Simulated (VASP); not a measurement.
The system is LiH.

```
CELL_PARAMETERS angstrom
0.00000 1.99847 1.99847
1.99847 0.00000 1.99847
1.99847 1.99847 0.00000
ATOMIC_POSITIONS crystal
Li 0.00000 0.00000 0.00000
H 0.50000 0.50000 0.50000
```

Base run:

| Quantity | Value |
| --- | --- |
| Program | VASP 6.6.1 |
| Functional | r2SCAN |
| Potentials or basis | VASP PAW PBE potentials, release 64 (Li_sv, H) |
| Cutoff | 520 eV |
| k mesh | 8 × 8 × 8 |
| Occupations | gaussian, width 0.01 eV |
| Spin | no spin polarisation |

Its results: band gap on the k mesh 3.58 eV.

After a change of settings the same cell gave: band gap on the k mesh 4.67 eV. Which change was it?
A. functional from r2SCAN to HSE06; further incar settings from ALGO = Normal; EDIFF = 1e-06; NBANDS = 9 to ALGO = Normal; EDIFF = 1e-07; NBANDS = 9
B. functional from r2SCAN to PBE0
C. functional from r2SCAN to PBE

B.

Cost: 4 timed runs behind this (inputs of 2 atoms) took 2.6 s to 2.8 min of wall time each, on one MPI rank of Intel Xeon Platinum 8488C (Sapphire Rapids). The hosts were shared, so the times are rough.
